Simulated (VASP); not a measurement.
TePtS, a slab with vacuum:

```
Pt S Te
1.0
     3.58472    0.00000    0.00000
    -1.79236    3.10446    0.00000
     0.00000    0.00000   30.10577
Pt S Te
1 1 1
Direct
  0.00000 0.00000 0.30216
  0.33333 0.66667 0.34483
  0.66667 0.33333 0.24985
```

This cell differs from its parent crystal: strain -5.0%.

Base run:

| Item | Value |
| --- | --- |
| Program | VASP 6.6.1 |
| Functional | PBE |
| Potentials or basis | VASP PAW PBE potentials, release 64 (Pt, S, Te) |
| Cutoff | 520 eV |
| k mesh | 12 × 12 × 1 |
| Occupations | fermi-dirac, width 0.02 eV |
| Spin | no spin polarisation |

Its results: band gap on the k mesh 0.45 eV (least direct gap 1.36 eV); largest force 0.332 eV/Å.

Q: The run is repeated on the same cell with these changes: functional from PBE to r2SCAN; occupations from fermi-dirac, width 0.02 eV to gaussian, width 0.01 eV. What comes out?

A: Band gap on the k mesh 0.57 eV (least direct gap 1.56 eV); largest force 0.014 eV/Å.

Caveats: spin-orbit coupling is left out, which moves the levels of the heavy elements; the PAW data sets were made with another functional, which shifts forces and pressure a little (at least some runs).

A k mesh can miss the band edges.

Wall times with 3 atoms in the input: PBE single point, 7.1 min; r2SCAN single point, 31 min. They ran on one MPI rank of Intel Xeon 8259CL. Launch command: `mpirun -np 1 vasp_std > vasp.out`. Each time covers all that its run computed. The hosts were shared with other jobs, which can slow a run.
